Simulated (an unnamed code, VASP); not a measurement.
Two plane-wave programs on AlGaAs2

INCAR

```
PREC     = Accurate       # precision mode
ENCUT    = 520            # plane-wave cutoff, eV
EDIFF    = 1E-6           # SCF threshold, eV
ISMEAR   = 0              # smearing method
SIGMA    = 0.01           # smearing width, eV
LREAL    = F              # projectors in reciprocal space
LASPH    = T              # aspherical terms in the spheres
NELM     = 60             # most SCF steps
ALGO     = Normal         # electronic algorithm
ISIF     = 2              # what is computed and relaxed
LWAVE    = F              # write WAVECAR
LCHARG   = F              # write CHGCAR
GGA      = PE             # functional
NBANDS   = 21             # bands
```

KPOINTS

```
Automatic mesh
0
Gamma
  6 6 4
```

POSCAR

```
AlGaAs2
1.0
    4.1414377431      0.0000000000      0.0000000000
    0.0000000000      4.1414377431      0.0000000000
    0.0000000000      0.0000000000      5.8345416291
Al As Ga
1 2 1
Direct
    0.0000000000      0.0000000000      0.0000000000
    0.0000000000      0.5000000000      0.2483757772
    0.5000000000      0.0000000000      0.7516242228
    0.5000000000      0.5000000000      0.5000000000
```

Input for the unnamed code:

```yaml
crystal:
  lattice:
    - [4.1414377431, 0.0, 0.0]
    - [0.0, 4.1414377431, 0.0]
    - [0.0, 0.0, 5.8345416291]
  atoms:
    - { symbol: Al, position: [0.0, 0.0, 0.0] }
    - { symbol: As, position: [0.0, 0.5, 0.2483757772] }
    - { symbol: Ga, position: [0.5, 0.5, 0.5] }
    - { symbol: As, position: [0.5, 0.0, 0.7516242228] }
kpoints:
  mp_grid: { grid: [6, 6, 4] }
hamiltonian:
  xc: pbe
scf:
  occupations: { method: fixed }
  n_extra_bands: 5
output:
  forces: true
  stress: true
  eigenvalues: true
```

Alike in both runs: task single point; functional PBE; k mesh 6 × 6 × 4; no spin polarisation.

```csv
,VASP,unnamed code
version,VASP 6.6.1,unnamed code
potentials or method,"VASP PAW PBE potentials, release 64 (Al, As, Ga_d)","plane waves, PAW"
plane-wave cutoff (eV),520,420
occupations,"gaussian, width 0.01 eV",fixed
valence electrons in the cell,26,46
```

```csv
,VASP,unnamed code,unnamed code less VASP
gap on the k mesh at the Fermi level (eV),0.49,0.49,-0.001
pressure (GPa),-3.1,-3.3,-0.14
rms of the force components (eV/Å),0.009,0.008,-0.0015
```

VASP's potentials hold 26 valence electrons a cell and the unnamed code's 46, so a difference there can come from the potentials and not from the codes.

Cost of the runs:

- unnamed code: 7.4 s of wall time on 2 threads of an Arm Neoverse N1, started by `dft run input.yaml --threads 2 --pin off --max-ram 2764MiB --backend cpu --events-out ev --progress --plain --runs-dir out`.

Each run was timed once on a shared host, so it is rough. A time includes anything else that the run computed. The unnamed code was a development build. These times show the scale of the cost.
